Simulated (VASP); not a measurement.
Here is a VASP 6.6.1 calculation.

The input INCAR:

```
PREC     = Accurate       # precision mode
ENCUT    = 520            # plane-wave cutoff, eV
EDIFF    = 1E-6           # SCF threshold, eV
ISMEAR   = 0              # smearing method
SIGMA    = 0.15           # smearing width, eV
LREAL    = F              # projectors in reciprocal space
LASPH    = T              # aspherical terms in the spheres
NELM     = 80             # most SCF steps
ALGO     = Normal         # electronic algorithm
ISIF     = 2              # what is computed and relaxed
LWAVE    = F              # write WAVECAR
LCHARG   = F              # write CHGCAR
GGA      = PS             # functional
NBANDS   = 26             # bands
```

Contents of KPOINTS:

```
Automatic mesh
0
Gamma
  10 10 10
```

POSCAR

```
Si
1.0
   -3.1433944646      3.1433944646      3.4618203239
    3.1433944646     -3.1433944646      3.4618203239
    3.1433944646      3.1433944646     -3.4618203239
Si
8
Direct
    0.2047947401      0.2047947401      0.2047947401
    0.5000000000      0.0000000000      0.2952052599
    0.2952052599      0.5000000000      0.0000000000
    0.0000000000      0.2952052599      0.5000000000
    0.7952052599      0.7952052599      0.7952052599
    0.5000000000      0.0000000000      0.7047947401
    0.7047947401      0.5000000000      0.0000000000
    0.0000000000      0.7047947401      0.5000000000
```

Potentials or basis: VASP PAW PBE potentials, release 64 (Si).

Run with:

```console
$ cat potpaw_PBE.64/Si/POTCAR > POTCAR
$ mpirun -np 1 vasp_std > vasp.out
```

(1) Estimate the pressure.

(2) Estimate the largest force.

Results:

(1) 6.1 GPa.

(2) 0.846 eV/Å.

Caveat: the stress differs along the axes, from -4 to 12 GPa; the PAW data sets were made with another functional, which shifts forces and pressure a little.

The PBEsol single point behind this (8 atoms in its input) took 13 min of wall time on one MPI rank of AMD EPYC 7R13. The host was shared, so the time is rough.
